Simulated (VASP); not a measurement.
# W (Im-3m) in VASP: a series of runs

W is run at these levels: LDA, r2SCAN; tasks: relaxation of cell and atoms.

Program: VASP 6.6.1. These are calculated values, not measurements. Logs are shortened: lines on timing, memory, paths and dates and some standing lists are left out, and cuts for length are marked.

### Step 1. The cell of the first run

It takes space group Im-3m (No. 229, cubic). Conventional cell: a = 3.165 Å, b = 3.165 Å, c = 3.165 Å, α = 90.00°, β = 90.00°, γ = 90.00°. Within 3.6 Å of W (site symmetry m-3m) lie 14 W at 2.74 to 3.16 Å.

### Step 2. Relaxation of cell and atoms, LDA

INCAR

```
PREC     = Accurate       # precision mode
ENCUT    = 500            # plane-wave cutoff, eV
EDIFF    = 1E-7           # SCF threshold, eV
ISMEAR   = 1              # smearing method
SIGMA    = 0.1            # smearing width, eV
LREAL    = False          # projectors in reciprocal space
LASPH    = True           # aspherical terms in the spheres
NELM     = 120            # most SCF steps
ALGO     = Normal         # electronic algorithm
ISIF     = 3              # what is computed and relaxed
LWAVE    = False          # write WAVECAR
LCHARG   = False          # write CHGCAR
GGA      = CA             # functional
IBRION   = 2              # ionic algorithm
NSW      = 80             # ionic steps
EDIFFG   = -0.005         # ionic threshold
GGA_COMPAT= False        
NELMIN   = 4
```

KPOINTS

```
regular mesh
0
Gamma
  12 12 12
```

POSCAR

```
W
1.0
   -1.5823400000      1.5823400000      1.5823400000
    1.5823400000     -1.5823400000      1.5823400000
    1.5823400000      1.5823400000     -1.5823400000
W
1
Direct
    0.0000000000      0.0000000000      0.0000000000
```

Potentials or basis: VASP PAW LDA potentials, release 64 (W_sv).

On the command line:

```console
> cat potpaw_LDA.64/W_sv/POTCAR > POTCAR
> mpirun -np 1 vasp_std > vasp.out
```

OUTCAR:

```text
PREC = Accurate
   ENCUT = 500
   EDIFF = 1E-7
   ISMEAR = 1
   LREAL = False
   LASPH = True
   NELM = 120
   ISIF = 3
   GGA = CA
   IBRION = 2
   NSW = 80
   EDIFFG = -0.005
   NELMIN = 4

 ion  position               nearest neighbor table
   1  0.000  0.000  0.000-

  LATTYP: Found a body centered cubic cell.
 ALAT       =     3.1646800000

  Lattice vectors:

 A1 = (  -1.5823400000,   1.5823400000,   1.5823400000)
 A2 = (   1.5823400000,  -1.5823400000,   1.5823400000)
 A3 = (   1.5823400000,   1.5823400000,  -1.5823400000)

Analysis of symmetry for initial positions (statically):
=====================================================================
 Subroutine PRICEL returns:
 Original cell was already a primitive cell.

 Routine SETGRP: Setting up the symmetry group for a
 body centered cubic supercell.

 Subroutine GETGRP returns: Found 48 space group operations
 (whereof 48 operations were pure point group operations)
 out of a pool of 48 trial point group operations.

The static configuration has the point symmetry O_h .

Analysis of symmetry for dynamics (positions and initial velocities):
=====================================================================
 Subroutine PRICEL returns:
 Original cell was already a primitive cell.

 Routine SETGRP: Setting up the symmetry group for a
 body centered cubic supercell.

 Subroutine GETGRP returns: Found 48 space group operations
 (whereof 48 operations were pure point group operations)
 out of a pool of 48 trial point group operations.

The dynamic configuration has the point symmetry O_h .

 Subroutine INISYM returns: Found 48 space group operations
 (whereof 48 operations are pure point group operations),
 and found     1 'primitive' translations

----------------------------------------------------------------------------------------

                                     Primitive cell

  volume of cell :      15.8475

  direct lattice vectors                    reciprocal lattice vectors
    -1.582340000  1.582340000  1.582340000     0.000000000  0.315987714  0.315987714
     1.582340000 -1.582340000  1.582340000     0.315987714  0.000000000  0.315987714
     1.582340000  1.582340000 -1.582340000     0.315987714  0.315987714  0.000000000

  length of vectors
     2.740693275  2.740693275  2.740693275     0.446874111  0.446874111  0.446874111

  position of ions in fractional coordinates (direct lattice)
     0.000000000  0.000000000  0.000000000

  ion indices of the primitive-cell ions
   primitive index   ion index
                 1           1

----------------------------------------------------------------------------------------

 KPOINTS: regular mesh

Automatic generation of k-mesh.
 Grid dimensions read from file:
 generate k-points for:   12   12   12

 Generating k-lattice:

  Cartesian coordinates                     Fractional coordinates (reciprocal lattice)
     0.000000000  0.026332310  0.026332310     0.083333333  0.000000000  0.000000000
     0.026332310  0.000000000  0.026332310     0.000000000  0.083333333  0.000000000
     0.026332310  0.026332310  0.000000000     0.000000000  0.000000000  0.083333333

  Length of vectors
     0.037239509  0.037239509  0.037239509

  Shift w.r.t. Gamma in fractional coordinates (k-lattice)
     0.000000000  0.000000000  0.000000000

 Subroutine IBZKPT returns following result:
 ===========================================

 Found     72 irreducible k-points:

 Following reciprocal coordinates:
            Coordinates               Weight
  0.000000  0.000000  0.000000      1.000000
  0.083333  0.000000  0.000000     12.000000
  0.166667  0.000000  0.000000     12.000000
  0.250000  0.000000  0.000000     12.000000
  0.333333  0.000000  0.000000     12.000000
  0.416667  0.000000  0.000000     12.000000
[... 16 lines left out ...]
  0.333333  0.083333  0.083333     24.000000
  0.416667  0.083333  0.083333     12.000000
 [... further k-points ...]
   k-points           NKPTS =     72   k-points in BZ     NKDIM =     72   number of bands    NBANDS=     11
   number of dos      NEDOS =    301   number of ions     NIONS =      1
   total plane-waves  NPLWV =   8000
   dimension x,y,z NGX =    20 NGY =   20 NGZ =   20
   dimension x,y,z NGXF=    40 NGYF=   40 NGZF=   40
   ions per type =               1
   NGX,Y,Z   is equivalent  to a cutoff of  12.13, 12.13, 12.13 a.u.
   NGXF,Y,Z  is equivalent  to a cutoff of  24.26, 24.26, 24.26 a.u.
 SYSTEM =  unknown system
   PREC   = accura    normal or accurate (medium, high low for compatibility)
   ISTART =      0    job   : 0-new  1-cont  2-samecut
   ICHARG =      2    charge: 1-file 2-atom 10-const
   ISPIN  =      1    spin polarized calculation?
   LNONCOLLINEAR =      F non collinear calculations
   LSORBIT =      F    spin-orbit coupling
   LASPH  =      T    aspherical Exc in radial PAW
   ENCUT  =  500.0 eV  36.75 Ry    6.06 a.u.   5.00  5.00  5.00*2*pi/ulx,y,z
   NELM   =    120;   NELMIN=  4; NELMDL= -5     # of ELM steps
   EDIFF  = 0.1E-06   stopping-criterion for ELM
   LREAL  =      F    real-space projection
   EDIFFG = -.5E-02   stopping-criterion for IOM
   NSW    =     80    number of steps for IOM
   IBRION =      2    ionic relax: 0-MD 1-quasi-New 2-CG
   NFREE  =      1    steps in history (QN), initial steepest desc. (CG)
   ISIF   =      3    stress and relaxation
   ISYM   =      2    0-nonsym 1-usesym 2-fastsym
   POTIM  = 0.5000    time-step for ionic-motion
   TEBEG  =    0.0;   TEEND  =   0.0 temperature during run
   PSTRESS=    0.0 pullay stress
   NELECT =      14.0000    total number of electrons
   NUPDOWN=      -1.0000    fix difference up-down
   EMIN   =  10.00;   EMAX   =-10.00  energy-range for DOS
   EFERMI =   0.00;   METHOD = LEGACY
   ISMEAR =     1;   SIGMA  =   0.10  broadening in eV -4-tet -1-fermi 0-gaus
   EFERMI_NEDOS =   21; number of points for ismear=-14 and -15
   IALGO  =     38    algorithm
   IMIX   =      4    mixing-type and parameters
     AMIX     =   0.40;   BMIX     =  1.00
     AMIX_MAG =   1.60;   BMIX_MAG =  1.00
  volume/ion in A,a.u.               =      15.85       106.94
  Fermi-wavevector in a.u.,A,eV,Ry     =   1.570837  2.968451 33.572756  2.467528
  Thomas-Fermi vector in A             =   2.672510
   LORBIT       =      0    0 simple, 1 ext, 2 COOP (PROOUT), +10 PAW based schemes
   GGA     = CA    functional components
   LHFCALC =     F    Hartree Fock is set to
   AEXX    =    0.0000 exact exchange contribution
   IVDW    =     0    specifies the selected vdW correction
   LEPSILON=     F    determine dielectric tensor
   LRPA    =     F    only Hartree local field effects (RPA)
 conjugate gradient relaxation of ions
 non-spin polarized calculation
 Methfessel and Paxton  Order N= 1 SIGMA  =   0.10
  energy-cutoff  :      500.00
  volume of cell :       15.85
 maximum number of plane-waves:       420
   NGX =  9   NGY =  9   NGZ =  9

--------------------------------------- Ionic step        1  -------------------------------------------

 number of electron      14.0000004 magnetization

 Free energy of the ion-electron system (eV)
  ---------------------------------------------------
  ext. energy  EPLUGINS =         0.00000000
  ---------------------------------------------------
  free energy    TOTEN  =       -14.09647932 eV

  energy without entropy =      -14.09600790  energy(sigma->0) =      -14.09632218

------------------------ aborting loop because EDIFF is reached ----------------------------------------

  FORCE on cell =-STRESS in cart. coord.  units (eV):
  Direction    XX          YY          ZZ          XY          YZ          ZX
  --------------------------------------------------------------------------------------
  -------------------------------------------------------------------------------------
  Total       -0.7216867     -0.7216867     -0.7216867      0.0000000     -0.0000000      0.0000000
  in kB      -72.9625243    -72.9625243    -72.9625243      0.0000000     -0.0000000      0.0000000
  external PRESSURE =     -72.9625243 kB  Pullay stress =       0.0000000 kB
[... 90 lines left out ...]
  energy  without entropy=      -14.1048245601  energy(sigma->0) =      -14.10487934

--------------------------------------- Ionic step        4  -------------------------------------------

 number of electron      14.0000004 magnetization

 Free energy of the ion-electron system (eV)
  ---------------------------------------------------
  ext. energy  EPLUGINS =         0.00000000
  ---------------------------------------------------
  free energy    TOTEN  =       -14.10491221 eV

  energy without entropy =      -14.10483323  energy(sigma->0) =      -14.10488589

 E-fermi :  11.6506     XC(G=0): -13.9593

 val. band max:       11.6226180043   @ k =   0.4167   0.0000   0.0000
 cond. band min:      11.6885592055   @ k =   0.1667   0.0000   0.0000
 fundamental gap:      0.0659412011
 Fermi energy:        11.6506063015

 k-point     1 :       0.0000    0.0000    0.0000
  band No.  band energies     occupation
      1     -62.0388      2.00000
      2     -25.8108      2.00000
      3     -25.8108      2.00000
      4     -25.8108      2.00000
      5       1.9901      2.00000
      6      10.3730      2.00000
      7      10.3730      2.00000
      8      10.3730      2.00000
      9      13.9113      0.00000
     10      13.9113      0.00000
     11      26.2887      0.00000
[... 309 lines left out ...]
 k-point    24 :       0.4167    0.0833    0.0833
  band No.  band energies     occupation
      1     -61.8825      2.00000
      2     -27.1340      2.00000
      3     -26.3356      2.00000
      4     -25.9157      2.00000
      5       5.9457      2.00000
      6       7.9440      2.00000
      7      11.5615      2.01968
      8      14.0843      0.00000
      9      14.8629      0.00000
     10      19.3588      0.00000
     11      21.9289      0.00000

 [... further k-points ...]
[... 5 lines left out ...]
  --------------------------------------------------------------------------------------
  -------------------------------------------------------------------------------------
  Total       -0.0031644     -0.0031644     -0.0031644     -0.0000000     -0.0000000      0.0000000
  in kB       -0.3274235     -0.3274235     -0.3274235     -0.0000000     -0.0000000      0.0000000
  external PRESSURE =      -0.3274235 kB  Pullay stress =       0.0000000 kB
[... 16 lines left out ...]
  FREE ENERGIE OF THE ION-ELECTRON SYSTEM (eV)
  ---------------------------------------------------
  free  energy   TOTEN  =       -14.1049122121 eV

  energy  without entropy=      -14.1048332331  energy(sigma->0) =      -14.10488589

 reached required accuracy - stopping structural energy minimisation
```

Wall time 19 s (1 thread of Intel Xeon (Emerald Rapids), shared host); peak memory 0.13 GiB.

Results:

```yaml
Free_energy: -14.1049 eV
Relaxed_volume: 15.48 Å³/atom
Relaxed_cell: a = 2.720 Å, b = 2.720 Å, c = 2.720 Å, α = 109.47°, β = 109.47°, γ = 109.47°
Space_group_after_relaxing_to_0.1_Å: Im-3m (No. 229)
Energy_gained_by_relaxing: 8.4 meV/atom
Ionic_steps: 4
Pressure_after_relaxing: 0.0 GPa
Band_gap_on_the_k_mesh: zero (bands 7 and 8 overlap by 6.62 eV)
```

Step by step:
```csv
step,energy change (eV),largest force (eV/Å),pressure (GPa),volume (Å³)
1,0.0000,0.0000,-7.30,15.85
2,0.1064,0.0000,32.15,14.25
3,-0.0084,0.0000,-0.20,15.49
4,-0.0084,0.0000,-0.03,15.48
```

Final structure:
```cif
data_structure
_symmetry_space_group_name_H-M 'P 1'
_symmetry_Int_Tables_number 1
_cell_length_a 2.7196
_cell_length_b 2.7196
_cell_length_c 2.7196
_cell_angle_alpha 109.471
_cell_angle_beta 109.471
_cell_angle_gamma 109.471
_cell_volume 15.48
loop_
_atom_site_label
_atom_site_type_symbol
_atom_site_fract_x
_atom_site_fract_y
_atom_site_fract_z
_atom_site_occupancy
W1 W 0.00000 0.00000 0.00000 1
```

Levels at points of the mesh, in eV from the Fermi level:
```
           k point  band 4  band 5  band 6  band 7  band 8  band 9  band 10  band 11
(0.00, 0.00, 0.00)  -37.46   -9.66   -1.28   -1.28   -1.28    2.26     2.26    14.64
(0.50, 0.00, 0.00)  -37.47   -6.40   -3.68    0.93    2.18    3.17     6.37    11.50
(0.50, 0.50, 0.50)  -38.45   -6.03   -6.03    5.34    5.34    5.34     8.56     8.56
```

Caveat: spin-orbit coupling is left out, which moves the levels of the heavy elements. Zero-point motion and thermal expansion aren't in these numbers.

### Step 3. Relaxation of cell and atoms, r2SCAN

POSCAR is that of step 2.

INCAR.step1

```
SYSTEM = W
PREC = Accurate ; ENCUT = 550
ISMEAR = 1 ; SIGMA = 0.1
LREAL = .False. ; LASPH = .True.
NELM = 120 ; GGA = PE
ALGO = Normal ; EDIFF = 1E-5
LWAVE = .True. ; LCHARG = .False.
GGA_COMPAT = .False. ; IBRION = 2
ISIF = 3 ; EDIFFG = -0.005
NELMIN = 4 ; NSW = 100
```

INCAR.step2

```
SYSTEM = W
PREC = Accurate ; ENCUT = 550
EDIFF = 1E-7 ; ISMEAR = 1
SIGMA = 0.1 ; LREAL = .False.
LASPH = .True. ; NELM = 120
ALGO = Normal ; ISIF = 3
LWAVE = .False. ; LCHARG = .False.
METAGGA = R2SCAN ; LMIXTAU = .True.
IBRION = 2 ; NSW = 80
EDIFFG = -0.005 ; ISTART = 1
GGA_COMPAT = .False. ; NELMIN = 4
```

KPOINTS

```
Automatic mesh
0
Gamma
  12 12 12
  0 0 0
```

Potentials or basis: VASP PAW PBE potentials, release 64 (W_sv).

On the command line:

```console
> cat potpaw_PBE.64/W_sv/POTCAR > POTCAR
> cp INCAR.step1 INCAR
> mpirun -np 1 vasp_std > vasp.out
> cp INCAR.step2 INCAR
> mpirun -np 1 vasp_std > vasp.out
```

It took 3.3 min on 1 thread of Intel Xeon 8481C, shared host; peak memory 0.16 GiB.

The run converged. Its results:

```
Free energy                           : -51.3555 eV
Relaxed volume                        : 15.99 Å³/atom
Relaxed cell                          : a = 2.749 Å, b = 2.749 Å, c = 2.749 Å, α = 109.47°, β = 109.47°, γ = 109.47°
Space group after relaxing (to 0.1 Å) : Im-3m (No. 229)
Energy gained by relaxing             : 1.3 meV/atom
Ionic steps                           : 3
Pressure after relaxing               : 0.0 GPa
Band gap on the k mesh                : zero (bands 7 and 8 overlap by 6.54 eV)
```

The path:
| step | energy change (eV) | largest force (eV/Å) | pressure (GPa) | volume (Å³) |
| --- | --- | --- | --- | --- |
| 1 | 0.0000 | 0.0000 | 2.96 | 15.85 |
| 2 | 0.0163 | 0.0000 | -10.10 | 16.53 |
| 3 | -0.0013 | 0.0000 | -0.03 | 15.99 |

Final structure:
```
W
1.0
    -1.58709    1.58709    1.58709
     1.58709   -1.58709    1.58709
     1.58709    1.58709   -1.58709
W
1
Direct
  0.00000 0.00000 0.00000
```

Levels at points of the mesh, in eV from the Fermi level:
| k point | band 3 | band 4 | band 5 | band 6 | band 7 | band 8 | band 9 | band 10 | band 11 |
| --- | --- | --- | --- | --- | --- | --- | --- | --- | --- |
| (0.00, 0.00, 0.00) | -38.87 | -38.87 | -9.94 | -1.13 | -1.13 | -1.13 | 2.68 | 2.68 | 15.38 |
| (0.50, 0.00, 0.00) | -39.30 | -38.88 | -6.36 | -3.57 | 0.64 | 2.51 | 3.55 | 6.39 | 11.65 |
| (0.50, 0.50, 0.50) | -39.80 | -39.80 | -5.81 | -5.81 | 5.41 | 5.41 | 5.41 | 8.61 | 8.61 |

Caveat: the PAW data sets were made with another functional, which shifts forces and pressure a little; spin-orbit coupling is left out, which moves the levels of the heavy elements.

The gap in the log of VASP goes by the Fermi energy; the results here count the filled bands.